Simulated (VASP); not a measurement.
# YH3O3 (P6_3/m) in VASP: single point with r2SCAN

Aim: the single point of YH3O3 with r2SCAN.

All numbers are computed with VASP 6.6.1; they aren't measurements. Logs are shortened: lines on timing, memory, paths and dates and some standing lists are left out, and cuts for length are marked.

## 1. The cell of the first run

The structure is hexagonal, space group P6_3/m (No. 176). Conventional cell: a = 6.222 Å, b = 6.222 Å, c = 3.522 Å, α = 90.00°, β = 90.00°, γ = 120.00°. O (site symmetry m) has 1 H at 0.96 Å within 1.3 Å. H (site symmetry m) has 1 O at 0.96 Å within 1.3 Å. Y (site symmetry -6) has 9 O at 2.39 to 2.43 Å and 12 H at 2.82 to 3.23 Å within 3.3 Å.

## 2. Single point, r2SCAN

The input, POSCAR:

```
YH3O3
1.0
    6.2222440000      0.0000000000      0.0000000000
   -3.1111220000      5.3886270000      0.0000000000
    0.0000000000      0.0000000000      3.5220630000
O H Y
6 6 2
Direct
    0.3958000000      0.3116000000      0.2500000000
    0.0842000000      0.3958000000      0.7500000000
    0.6884000000      0.0842000000      0.2500000000
    0.6042000000      0.6884000000      0.7500000000
    0.9158000000      0.6042000000      0.2500000000
    0.3116000000      0.9158000000      0.7500000000
    0.2584560000      0.1436560000      0.2500000000
    0.1148000000      0.2584560000      0.7500000000
    0.8563440000      0.1148000000      0.2500000000
    0.7415440000      0.8563440000      0.7500000000
    0.8852000000      0.7415440000      0.2500000000
    0.1436560000      0.8852000000      0.7500000000
    0.3333300000      0.6666700000      0.2500000000
    0.6666600000      0.3333300000      0.7500000000
```

The input, INCAR.step1:

```
ALGO = Normal ; EDIFF = 1E-4
ENCUT = 520 ; GGA = PE
ISMEAR = -1 ; LASPH = T
LCHARG = F ; LREAL = F
LWAVE = T ; NBANDS = 45
NELM = 80 ; PREC = Accurate
SIGMA = 0.1
```

The input, INCAR.step2:

```
ALGO = Normal ; EDIFF = 1E-6
ENCUT = 520 ; ISIF = 2
ISMEAR = -1 ; ISTART = 1
LASPH = T ; LCHARG = F
LMIXTAU = T ; LREAL = F
LWAVE = F ; METAGGA = R2SCAN
NBANDS = 45 ; NELM = 80
PREC = Accurate ; SIGMA = 0.1
```

The input, KPOINTS:

```
k-points
0
Gamma
  5 5 7
```

Potentials or basis: VASP PAW PBE potentials, release 64 (O, H, Y_sv).

Launch:

```
$ cat potpaw_PBE.64/O/POTCAR potpaw_PBE.64/H/POTCAR potpaw_PBE.64/Y_sv/POTCAR > POTCAR
$ cp INCAR.step1 INCAR
$ mpirun -np 1 vasp_std > vasp.out
$ cp INCAR.step2 INCAR
$ mpirun -np 1 vasp_std > vasp.out
```

OUTCAR:

```text
EDIFF = 1E-6
   ENCUT = 520
   ISIF = 2
   ISMEAR = -1
   ISTART = 1
   LASPH = T
   LREAL = F
   METAGGA = R2SCAN
   NELM = 80
   PREC = Accurate

 ion  position               nearest neighbor table
   1  0.396  0.312  0.250-   7 0.96  14 2.39  14 2.39  13 2.43
   2  0.084  0.396  0.750-   8 0.96  13 2.39  13 2.39  14 2.43
   3  0.688  0.084  0.250-   9 0.96  14 2.39  14 2.39  13 2.43
   4  0.604  0.688  0.750-  10 0.96  13 2.39  13 2.39  14 2.43
   5  0.916  0.604  0.250-  11 0.96  14 2.39  14 2.39  13 2.43
   6  0.312  0.916  0.750-  12 0.96  13 2.39  13 2.39  14 2.43
   7  0.258  0.144  0.250-   1 0.96
   8  0.115  0.258  0.750-   2 0.96
   9  0.856  0.115  0.250-   3 0.96
  10  0.742  0.856  0.750-   4 0.96
  11  0.885  0.742  0.250-   5 0.96
  12  0.144  0.885  0.750-   6 0.96
  13  0.333  0.667  0.250-   6 2.39   6 2.39   2 2.39   2 2.39   4 2.39   4 2.39   5 2.43   3 2.43
                             1 2.43  14 4.00  14 4.00  14 4.00  14 4.00  14 4.00  14 4.00
  14  0.667  0.333  0.750-   1 2.39   1 2.39   3 2.39   3 2.39   5 2.39   5 2.39   6 2.43   4 2.43
                             2 2.43  13 4.00  13 4.00  13 4.00  13 4.00  13 4.00  13 4.00

  LATTYP: Found a hexagonal cell.
 ALAT       =     6.2222440000
 C/A-ratio  =     0.5660438581

  Lattice vectors:

 A1 = (   6.2222440000,   0.0000000000,   0.0000000000)
 A2 = (  -3.1111220000,   5.3886270000,   0.0000000000)
 A3 = (   0.0000000000,   0.0000000000,   3.5220630000)

Analysis of symmetry for initial positions (statically):
=====================================================================
 Subroutine PRICEL returns:
 Original cell was already a primitive cell.

 Routine SETGRP: Setting up the symmetry group for a
 hexagonal supercell.

 Subroutine GETGRP returns: Found  2 space group operations
 (whereof  1 operations were pure point group operations)
 out of a pool of 24 trial point group operations.

The static configuration has the point symmetry C_1 .
 The point group associated with its full space group is C_1h.

Analysis of symmetry for dynamics (positions and initial velocities):
=====================================================================
 Subroutine PRICEL returns:
 Original cell was already a primitive cell.

 Routine SETGRP: Setting up the symmetry group for a
 hexagonal supercell.

 Subroutine GETGRP returns: Found  2 space group operations
 (whereof  1 operations were pure point group operations)
 out of a pool of 24 trial point group operations.

The dynamic configuration has the point symmetry C_1 .
 The point group associated with its full space group is C_1h.

[... 139 lines left out ...]
   IALGO  =     38    algorithm
   IMIX   =      4    mixing-type and parameters
     AMIX     =   0.40;   BMIX     =  1.00
     AMIX_MAG =   1.60;   BMIX_MAG =  1.00
  volume/ion in A,a.u.               =       8.44        56.92
  Fermi-wavevector in a.u.,A,eV,Ry     =   1.334732  2.522278 24.238907  1.781509
  Thomas-Fermi vector in A             =   2.463491
   LORBIT       =      0    0 simple, 1 ext, 2 COOP (PROOUT), +10 PAW based schemes
   METAGGA = R2SCAN    functional components
   LHFCALC =     F    Hartree Fock is set to
   AEXX    =    0.0000 exact exchange contribution
   IVDW    =     0    specifies the selected vdW correction
   LEPSILON=     F    determine dielectric tensor
   LRPA    =     F    only Hartree local field effects (RPA)
 non-spin polarized calculation
  energy-cutoff  :      520.00
  volume of cell :      118.09
 maximum number of plane-waves:      3223
 NGX is ok and might be reduce to    48
   NGX = 23   NGY = 23   NGZ = 13

 number of electron      64.0000004 magnetization

 Free energy of the ion-electron system (eV)
  ---------------------------------------------------
  ext. energy  EPLUGINS =         0.00000000
  ---------------------------------------------------
  free energy    TOTEN  =      -126.56407173 eV

  energy without entropy =     -126.56407172  energy(sigma->0) =     -126.56407173

 E-fermi :   3.0567     XC(G=0): -10.9380

 val. band max:        1.0952350017   @ k =   0.0000   0.0000   0.0000
 cond. band min:       4.8554692077   @ k =   0.0000   0.0000   0.0000
 fundamental gap:      3.7602342060
 Fermi energy:         3.0566667989

 k-point     1 :       0.0000    0.0000    0.0000
  band No.  band energies     occupation
      1     -39.7964      2.00000
      2     -39.7687      2.00000
      3     -19.9419      2.00000
      4     -19.9418      2.00000
      5     -19.5004      2.00000
      6     -19.5004      2.00000
[... 1117 lines left out ...]
     43      10.3382      0.00000
     44      10.7029      0.00000

 [... further k-points ...]

 [bands above 44 left out]

------------------------ aborting loop because EDIFF is reached ----------------------------------------

  FORCE on cell =-STRESS in cart. coord.  units (eV):
  Direction    XX          YY          ZZ          XY          YZ          ZX
  --------------------------------------------------------------------------------------
  -------------------------------------------------------------------------------------
  Total        1.4000980      1.4000474      2.2681459     -0.0001222      0.0000000      0.0000000
  in kB       18.9953249     18.9946389     30.7722527     -0.0016575      0.0000000      0.0000000
  external PRESSURE =      22.9207388 kB  Pullay stress =       0.0000000 kB

 VOLUME and BASIS-vectors are now :
 -----------------------------------------------------------------------------
  energy-cutoff  :      520.00
  volume of cell :      118.09
      direct lattice vectors                 reciprocal lattice vectors
     6.222244000  0.000000000  0.000000000     0.160713723  0.092788014  0.000000000
    -3.111122000  5.388627000  0.000000000     0.000000000  0.185576029  0.000000000
     0.000000000  0.000000000  3.522063000     0.000000000  0.000000000  0.283924507

 POSITION                                       TOTAL-FORCE (eV/Angst)
 -----------------------------------------------------------------------------------
      1.49334      1.67910      0.88052        -0.207244     -0.046993      0.000000
     -0.70747      2.13282      2.64155        -0.063189     -0.202759      0.000000
      4.02144      0.45372      0.88052         0.144139     -0.155934      0.000000
      1.61778      3.70953      2.64155         0.206992      0.046743      0.000000
      3.81859      3.25581      0.88052         0.062900      0.202914      0.000000
     -0.91031      4.93490      2.64155        -0.144186      0.156030      0.000000
      1.16124      0.77411      0.88052         0.223927     -0.034092      0.000000
     -0.08977      1.39272      2.64155         0.141665      0.176823      0.000000
      4.97122      0.61861      0.88052        -0.082479      0.211049      0.000000
      1.94988      4.61452      2.64155        -0.223942      0.034285      0.000000
      3.20090      3.99590      0.88052        -0.141575     -0.176951      0.000000
     -1.86010      4.77001      2.64155         0.082215     -0.211116      0.000000
     -0.00003      3.59244      0.88052         0.000370     -0.000320      0.000000
      3.11109      1.79619      2.64155         0.000407      0.000320      0.000000
 -----------------------------------------------------------------------------------
    total drift:                               -0.000000     -0.000000      0.000000

  FREE ENERGIE OF THE ION-ELECTRON SYSTEM (eV)
  ---------------------------------------------------
  free  energy   TOTEN  =      -126.5640717257 eV

  energy  without entropy=     -126.5640717246  energy(sigma->0) =     -126.56407173
```

OUTCAR.step1:

```text
EDIFF = 1E-4
   ENCUT = 520
   GGA = PE
   ISMEAR = -1
   LASPH = T
[... 1402 lines left out ...]
      3.20090      3.99590      0.88052        -0.369479      0.095852      0.000000
     -1.86010      4.77001      2.64155        -0.267771     -0.272029      0.000000
     -0.00003      3.59244      0.88052         0.000369     -0.000257      0.000000
      3.11109      1.79619      2.64155         0.000371      0.000281      0.000000
 -----------------------------------------------------------------------------------
    total drift:                               -0.000117     -0.000007      0.000000

  FREE ENERGIE OF THE ION-ELECTRON SYSTEM (eV)
  ---------------------------------------------------
  free  energy   TOTEN  =       -90.0054249605 eV

  energy  without entropy=      -90.0054249462  energy(sigma->0) =      -90.00542495
```

OSZICAR.step1:

```text
N       E                     dE             d eps       ncg     rms          rms(c)
DAV:   1     0.401608648355E+03    0.40161E+03   -0.34051E+04  4688   0.141E+03
DAV:   2    -0.723993348281E+02   -0.47401E+03   -0.45346E+03  5970   0.349E+02
DAV:   3    -0.102082231155E+03   -0.29683E+02   -0.29529E+02  6196   0.820E+01
DAV:   4    -0.103645542841E+03   -0.15633E+01   -0.15615E+01  7424   0.130E+01
DAV:   5    -0.103669457321E+03   -0.23914E-01   -0.23913E-01  5767   0.175E+00    0.430E+01
DAV:   6    -0.901892122377E+02    0.13480E+02   -0.47649E+01  4912   0.330E+01    0.396E+01
DAV:   7    -0.901853859149E+02    0.38263E-02   -0.38216E+00  6520   0.771E+00    0.274E+01
DAV:   8    -0.900609939738E+02    0.12439E+00   -0.10320E+00  5666   0.558E+00    0.434E+00
DAV:   9    -0.900024152858E+02    0.58579E-01   -0.29416E-01  5827   0.265E+00    0.434E-01
DAV:  10    -0.900046244358E+02   -0.22092E-02   -0.14612E-02  5482   0.664E-01    0.362E-01
DAV:  11    -0.900052837289E+02   -0.65929E-03   -0.14713E-03  5291   0.195E-01    0.119E-01
DAV:  12    -0.900054179580E+02   -0.13423E-03   -0.20524E-04  4149   0.718E-02    0.216E-02
DAV:  13    -0.900054249605E+02   -0.70025E-05   -0.23152E-05  3883   0.286E-02
   1 F= -.90005425E+02 E0= -.90005425E+02  d E =-.143410E-07
```

Run time: 16 min. Hardware: 1 thread of Intel Xeon Platinum 8488C (Sapphire Rapids), shared host; peak memory 0.43 GiB.

Results:

```yaml
Free_energy: -126.5641 eV
Pressure: 2.3 GPa
Largest_force: 0.227 eV/Å
Band_gap_on_the_k_mesh: 3.76 eV
```

Forces in eV/Å, atoms in the order of the input:
```
O   -0.207 -0.047  0.000
O   -0.063 -0.203  0.000
O    0.144 -0.156  0.000
O    0.207  0.047  0.000
O    0.063  0.203  0.000
O   -0.144  0.156  0.000
H    0.224 -0.034  0.000
H    0.142  0.177  0.000
H   -0.082  0.211  0.000
H   -0.224  0.034  0.000
H   -0.142 -0.177  0.000
H    0.082 -0.211  0.000
Y    0.000  0.000  0.000
Y    0.000  0.000  0.000
```

Levels at points of the mesh, in eV from the valence-band top:
| k point | band 30 | band 31 | band 32 | band 33 | band 34 | band 35 |
| --- | --- | --- | --- | --- | --- | --- |
| (0.00, 0.00, 0.00) | -0.73 | -0.73 | 0.00 | 3.76 | 6.20 | 6.94 |

Caveat: the PAW data sets were made with another functional, which shifts forces and pressure a little. A k mesh can miss the band edges.
